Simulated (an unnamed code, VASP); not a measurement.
TiAl: VASP beside the unnamed code

```xyz
4
Lattice="0.0018 2.8188 -0.0069 0.0240 -0.0100 4.0988 5.5254 0.0035 0.0332" Properties=species:S:1:pos:R:3 pbc="T T T"
Ti    1.3480    1.3316    2.0312
Ti    4.2750    1.3889    2.0727
Al    2.8417    0.0178    0.0758
Al    5.3746    0.0792   -0.0048
```

Change from the starting cell: cell x2, atoms moved at random (sigma 0.1 Å) and cell strained at random (1.5 %), then relaxed without symmetry.

Alike in both runs: task relaxation of cell and atoms; functional PBE; k mesh 8 × 6 × 4; occupations gaussian, width 0.2 eV; no spin polarisation.

```csv
,VASP,unnamed code
version,VASP 6.6.1,unnamed code
potentials or method,"VASP PAW PBE potentials, release 64 (Ti_sv, Al)","scalar-relativistic, plane waves, PAW"
plane-wave cutoff (eV),600,420
valence electrons in the cell,30,30
```

```csv
,VASP,unnamed code,unnamed code less VASP
"gap on the k mesh at the Fermi level, each at its own relaxed structure (eV)",none,none,-
relaxed volume (Å³/atom),16.22,16.24,+0.016
relaxed length of the cell vector where the two differ most in proportion (Å),4.041,4.043,+0.0022
```

A gap of «none» marks a metal or a gap that the smearing closes.

How long it took:

|  | VASP | unnamed code |
| --- | --- | --- |
| wall time | not given | 52 s |
| run on | 1 core | 1 thread |
| processor | Intel Xeon 8259CL | Intel Xeon Platinum 8488C (Sapphire Rapids) |
| launch command | `mpirun -np 1 vasp_std > vasp.out` | `dft run input.yaml --threads 1 --pin off --max-ram 2560MiB --backend cpu --events-out ev --progress --plain --runs-dir out` |

Each run was timed once on a shared host, so it is rough. The unnamed code's time covers its whole relaxation, of 6 steps. The unnamed code was a development build. These times show the scale of the cost.
